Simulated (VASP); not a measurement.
# TaC (Fm-3m) in VASP: settings compared

The runs below take TaC through single point, with PBE, LDA, revPBE+D3(BJ), RPBE+D4.

All numbers are computed with VASP 6.6.1; they aren't measurements. Logs are shortened: lines on timing, memory, paths and dates and some standing lists are left out, and cuts for length are marked.

## Step 1: The cell of the first run

The structure is cubic, space group Fm-3m (No. 225). Conventional cell: a = 4.386 Å, b = 4.386 Å, c = 4.386 Å, α = 90.00°, β = 90.00°, γ = 90.00°. Within 2.9 Å of Ta (site symmetry m-3m) lie 6 C at 2.19 Å. C (site symmetry m-3m) has 6 Ta at 2.19 Å within 2.9 Å.

## Step 2: Single point, PBE

INCAR reads:

```
SYSTEM = TaC
  PREC = Accurate
  ENCUT = 600
  EDIFF = 1E-6
  ISMEAR = -1
  SIGMA = 0.05
  LREAL = .FALSE.
  LASPH = .TRUE.
  NELM = 120
  ALGO = Normal
  ISIF = 2
  LWAVE = .FALSE.
  LCHARG = .FALSE.
  GGA = PE
  NBANDS = 14
  GGA_COMPAT = .FALSE.
```

KPOINTS reads:

```
regular mesh
0
G
  10 10 10
  0 0 0
```

POSCAR reads:

```
TaC
1.0
    0.0000000000      2.1929557765      2.1929557765
    2.1929557765      0.0000000000      2.1929557765
    2.1929557765      2.1929557765      0.0000000000
Ta C
1 1
Direct
    0.0000000000      0.0000000000      0.0000000000
    0.5000000000      0.5000000000      0.5000000000
```

Potentials or basis: VASP PAW PBE potentials, release 64 (Ta_pv, C).

On the command line:

```console
cat potpaw_PBE.64/Ta_pv/POTCAR potpaw_PBE.64/C/POTCAR > POTCAR
mpirun -np 1 vasp_std > vasp.out
```

OUTCAR:

```text
SYSTEM = TaC
   PREC = Accurate
   ENCUT = 600
   EDIFF = 1E-6
   ISMEAR = -1
   LREAL = .FALSE.
   LASPH = .TRUE.
   NELM = 120
   ISIF = 2
   GGA = PE

 ion  position               nearest neighbor table
   1  0.000  0.000  0.000-   2 2.19   2 2.19   2 2.19   2 2.19   2 2.19   2 2.19
   2  0.500  0.500  0.500-   1 2.19   1 2.19   1 2.19   1 2.19   1 2.19   1 2.19

  LATTYP: Found a face centered cubic cell.
 ALAT       =     4.3859115530

  Lattice vectors:

 A1 = (   0.0000000000,   2.1929557765,   2.1929557765)
 A2 = (   2.1929557765,   0.0000000000,   2.1929557765)
 A3 = (   2.1929557765,   2.1929557765,   0.0000000000)

Analysis of symmetry for initial positions (statically):
=====================================================================
 Subroutine PRICEL returns:
 Original cell was already a primitive cell.

 Routine SETGRP: Setting up the symmetry group for a
 face centered cubic supercell.

 Subroutine GETGRP returns: Found 48 space group operations
 (whereof 48 operations were pure point group operations)
 out of a pool of 48 trial point group operations.

The static configuration has the point symmetry O_h .

Analysis of symmetry for dynamics (positions and initial velocities):
=====================================================================
 Subroutine PRICEL returns:
 Original cell was already a primitive cell.

 Routine SETGRP: Setting up the symmetry group for a
 face centered cubic supercell.

 Subroutine GETGRP returns: Found 48 space group operations
 (whereof 48 operations were pure point group operations)
 out of a pool of 48 trial point group operations.

The dynamic configuration has the point symmetry O_h .

 Subroutine INISYM returns: Found 48 space group operations
 (whereof 48 operations are pure point group operations),
 and found     1 'primitive' translations

----------------------------------------------------------------------------------------

                                     Primitive cell

  volume of cell :      21.0921

  direct lattice vectors                    reciprocal lattice vectors
     0.000000000  2.192955776  2.192955776    -0.228002774  0.228002774  0.228002774
     2.192955776  0.000000000  2.192955776     0.228002774 -0.228002774  0.228002774
     2.192955776  2.192955776  0.000000000     0.228002774  0.228002774 -0.228002774

  length of vectors
[... 91 lines left out ...]
   TEBEG  =    0.0;   TEEND  =   0.0 temperature during run
   PSTRESS=    0.0 pullay stress
   NELECT =      15.0000    total number of electrons
   NUPDOWN=      -1.0000    fix difference up-down
   EMIN   =  10.00;   EMAX   =-10.00  energy-range for DOS
   EFERMI =   0.00;   METHOD = LEGACY
   ISMEAR =    -1;   SIGMA  =   0.05  broadening in eV -4-tet -1-fermi 0-gaus
   EFERMI_NEDOS =   21; number of points for ismear=-14 and -15
   IALGO  =     38    algorithm
   IMIX   =      4    mixing-type and parameters
     AMIX     =   0.40;   BMIX     =  1.00
     AMIX_MAG =   1.60;   BMIX_MAG =  1.00
  volume/ion in A,a.u.               =      10.55        71.17
  Fermi-wavevector in a.u.,A,eV,Ry     =   1.461275  2.761410 29.052867  2.135326
  Thomas-Fermi vector in A             =   2.577626
   LORBIT       =      0    0 simple, 1 ext, 2 COOP (PROOUT), +10 PAW based schemes
   GGA     = PE    functional components
   LHFCALC =     F    Hartree Fock is set to
   AEXX    =    0.0000 exact exchange contribution
   IVDW    =     0    specifies the selected vdW correction
   LEPSILON=     F    determine dielectric tensor
   LRPA    =     F    only Hartree local field effects (RPA)
 non-spin polarized calculation
  energy-cutoff  :      600.00
  volume of cell :       21.09
 maximum number of plane-waves:       725
 NGX is ok and might be reduce to    28
   NGX = 13   NGY = 13   NGZ = 13

 number of electron      15.0000000 magnetization

 Free energy of the ion-electron system (eV)
  ---------------------------------------------------
  ext. energy  EPLUGINS =         0.00000000
  ---------------------------------------------------
  free energy    TOTEN  =       -22.12165634 eV

  energy without entropy =      -22.11950726  energy(sigma->0) =      -22.12058180

 E-fermi :   8.8210     XC(G=0): -13.4518

 val. band max:        8.7833566425   @ k =   0.2000   0.0000   0.0000
 cond. band min:       9.0043590137   @ k =  -0.4000   0.3000   0.0000
 fundamental gap:      0.2210023712
 Fermi energy:         8.8210233088

 k-point     1 :       0.0000    0.0000    0.0000
  band No.  band energies     occupation
      1     -26.0414      2.00000
      2     -26.0414      2.00000
      3     -26.0414      2.00000
      4      -6.2720      2.00000
      5       7.4590      2.00000
      6       7.4590      2.00000
      7       7.4590      2.00000
      8       8.3679      1.99977
      9       8.3679      1.99977
     10       8.3679      1.99977
     11       9.5913      0.00000
     12       9.5913      0.00000
     13      16.0231      0.00000
     14      18.9814      0.00000
[... 377 lines left out ...]
      1     -26.6640      2.00000
      2     -26.2932      2.00000
      3     -26.2669      2.00000
      4      -3.8317      2.00000
      5       2.6946      2.00000
      6       4.3163      2.00000
      7       6.0898      2.00000
      8       6.9829      2.00000
      9      11.8263      0.00000
     10      13.1823      0.00000
     11      13.4062      0.00000
     12      16.6641      0.00000
     13      19.9055      0.00000
     14      21.4317      0.00000

 [... further k-points ...]

------------------------ aborting loop because EDIFF is reached ----------------------------------------

  FORCE on cell =-STRESS in cart. coord.  units (eV):
  Direction    XX          YY          ZZ          XY          YZ          ZX
  --------------------------------------------------------------------------------------
  -------------------------------------------------------------------------------------
  Total        3.0331591      3.0331591      3.0331591      0.0000000      0.0000000     -0.0000000
  in kB      230.4019569    230.4019569    230.4019569      0.0000000      0.0000000     -0.0000000
  external PRESSURE =     230.4019569 kB  Pullay stress =       0.0000000 kB

 VOLUME and BASIS-vectors are now :
 -----------------------------------------------------------------------------
  energy-cutoff  :      600.00
  volume of cell :       21.09
      direct lattice vectors                 reciprocal lattice vectors
     0.000000000  2.192955776  2.192955776    -0.228002774  0.228002774  0.228002774
     2.192955776  0.000000000  2.192955776     0.228002774 -0.228002774  0.228002774
     2.192955776  2.192955776  0.000000000     0.228002774  0.228002774 -0.228002774

 POSITION                                       TOTAL-FORCE (eV/Angst)
 -----------------------------------------------------------------------------------
      0.00000      0.00000      0.00000         0.000000      0.000000      0.000000
      2.19296      2.19296      2.19296        -0.000000     -0.000000     -0.000000
 -----------------------------------------------------------------------------------
    total drift:                                0.000000      0.000000      0.000000

  FREE ENERGIE OF THE ION-ELECTRON SYSTEM (eV)
  ---------------------------------------------------
  free  energy   TOTEN  =       -22.1216563359 eV

  energy  without entropy=      -22.1195072616  energy(sigma->0) =      -22.12058180
```

OSZICAR:

```text
N       E                     dE             d eps       ncg     rms          rms(c)
DAV:   1     0.895139987057E+02    0.89514E+02   -0.86515E+03  1316   0.119E+03
DAV:   2    -0.227399915556E+02   -0.11225E+03   -0.10703E+03  1580   0.312E+02
DAV:   3    -0.255610194177E+02   -0.28210E+01   -0.28010E+01  1634   0.439E+01
DAV:   4    -0.255770041814E+02   -0.15985E-01   -0.15980E-01  1454   0.361E+00
DAV:   5    -0.255770980667E+02   -0.93885E-04   -0.93886E-04  1642   0.251E-01    0.269E+01
DAV:   6    -0.221566008174E+02    0.34205E+01   -0.73025E+00  1524   0.251E+01    0.100E+01
DAV:   7    -0.221492248933E+02    0.73759E-02   -0.51313E-01  1676   0.501E+00    0.659E+00
DAV:   8    -0.221291078396E+02    0.20117E-01   -0.94452E-02  1538   0.232E+00    0.165E+00
DAV:   9    -0.221216310289E+02    0.74768E-02   -0.15019E-02  1496   0.818E-01    0.112E-01
DAV:  10    -0.221216625246E+02   -0.31496E-04   -0.81748E-04  1688   0.303E-01    0.504E-02
DAV:  11    -0.221216578009E+02    0.47237E-05   -0.20690E-05  1478   0.488E-02    0.878E-03
DAV:  12    -0.221216565034E+02    0.12976E-05   -0.18206E-06  1480   0.130E-02    0.226E-03
DAV:  13    -0.221216563359E+02    0.16742E-06   -0.63774E-08   970   0.219E-03
   1 F= -.22121656E+02 E0= -.22120582E+02  d E =-.214907E-02
```

Wall time 23 s (1 thread of Intel Xeon Platinum 8259CL at 2.50GHz (Skylake/Cascade Lake), shared host); peak memory 0.17 GiB.

What came out:

```yaml
Free_energy: -22.1217 eV
Pressure: 23.0 GPa
Band_gap_on_the_k_mesh: zero (an odd number of electrons rules out a gap without spin polarisation)
```

Levels at points of the mesh, in eV from the Fermi level:
```csv
k point,band 4,band 5,band 6,band 7,band 8,band 9,band 10,band 11,band 12,band 13
"(0.00, 0.00, 0.00)",-15.09,-1.36,-1.36,-1.36,-0.45,-0.45,-0.45,0.77,0.77,7.20
"(0.50, 0.00, 0.00)",-10.32,-9.00,-5.69,-5.69,2.99,2.99,4.03,5.62,10.62,10.62
"(0.50, 0.50, 0.00)",-12.98,-4.77,-4.58,-1.72,-1.72,2.87,4.47,4.47,7.51,8.89
```

Caveat: the cell stands under pressure; spin-orbit coupling is left out, which moves the levels of the heavy elements; an odd number of electrons without spin polarisation forces a metal; a magnetic or distorted state may lie lower.

(Part 1 of 2 ends here.)

The gap in the log of VASP goes by the Fermi energy; the results here count the filled bands.